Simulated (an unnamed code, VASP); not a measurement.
## One calculation of Sb, two programs

File INCAR:

```
PREC     = Accurate       # precision mode
ENCUT    = 400            # plane-wave cutoff, eV
EDIFF    = 1E-6           # SCF threshold, eV
ISMEAR   = 0              # smearing method
SIGMA    = 0.05           # smearing width, eV
LREAL    = False          # projectors in reciprocal space
LASPH    = True           # aspherical terms in the spheres
NELM     = 120            # most SCF steps
ALGO     = Normal         # electronic algorithm
ISIF     = 2              # what is computed and relaxed
LWAVE    = False          # write WAVECAR
LCHARG   = True           # write CHGCAR
LDIPOL   = True         
IDIPOL   = 3            
DIPOL    = 0.5 0.5 0.388
GGA      = PE             # functional
IVDW     = 12             # dispersion correction
LELF     = True           # ELF
LVHAR    = True         
LVACPOTAV= True         
NBANDS   = 38             # bands
GGA_COMPAT= False        
NELMDL   = -8
```

File KPOINTS:

```
regular mesh
0
Gamma
  9 9 1
```

POSCAR

```
Sb
1.0
    4.0686848921      0.0000000000      0.0000000000
   -2.0343424461      3.5235844766      0.0000000000
    0.0000000000      0.0000000000     20.8000277116
Sb
4
Direct
    0.3333333333      0.6666666667      0.2956733491
    0.6666666667      0.3333333333      0.2163458656
    0.0000000000      1.4444444444      0.5600967399
    0.3333333333      1.1111111111      0.4807692564
```

Input for the unnamed code:

```yaml
crystal:
  lattice:
    - [4.0686848921, 0.0, 0.0]
    - [-2.0343424461, 3.5235844766, 0.0]
    - [0.0, 0.0, 20.8000277116]
  atoms:
    - { symbol: Sb, position: [0.3333333333, 0.6666666667, 0.2956733491] }
    - { symbol: Sb, position: [0.6666666667, 0.3333333333, 0.2163458656] }
    - { symbol: Sb, position: [0.0, 1.4444444444, 0.5600967399] }
    - { symbol: Sb, position: [0.3333333333, 1.1111111111, 0.4807692564] }
basis:
  ecutwfc: 420
kpoints:
  mp_grid: { grid: [9, 9, 1] }
hamiltonian:
  xc: pbe
  dispersion: d3bj
scf:
  occupations: { method: gaussian, width: 0.05 }
output:
  forces: true
  eigenvalues: true
efield:
  axis: 3
  dipole_correction: true
  ramp_width: 0.04
```

Alike in both runs: task single point; functional PBE; dispersion D3(BJ); k mesh 9 × 9 × 1; occupations gaussian, width 0.05 eV; no spin polarisation.

```csv
,VASP,unnamed code
version,VASP 6.6.1,unnamed code
potentials or method,"VASP PAW PBE potentials, release 64 (Sb_d_GW)","scalar-relativistic, plane waves, PAW"
plane-wave cutoff (eV),400,420
valence electrons in the cell,60,60
```

|  | VASP | unnamed code | unnamed code less VASP |
| --- | --- | --- | --- |
| gap on the k mesh at the Fermi level (eV) | 0.86 | 0.86 | -0.002 |
| least direct gap on the mesh (eV) | 1.49 | 1.49 | -0.001 |
| rms of the force components (eV/Å) | 0.041 | 0.041 | +0.0002 |

Atom by atom the forces differ by 0.001 eV/Å (rms over components).

Neither program's run includes spin-orbit coupling.

Cost of the runs:

|  | unnamed code | VASP |
| --- | --- | --- |
| wall time | 25 s | not given |
| run on | 1 thread | 1 core |
| processor | Intel Xeon 6975P-C (Granite Rapids) | Intel Xeon Platinum 8259CL (Skylake/Cascade Lake) |
| launch command | `dft run input.yaml --threads 1 --pin off --max-ram 3072MiB --backend cpu --events-out ev --progress --plain --runs-dir out` | `mpirun -np 1 vasp_std > vasp.out` |

Each time is that of a single run on a shared host, so it is rough. A time includes anything else that the run computed. The unnamed code was a development build.
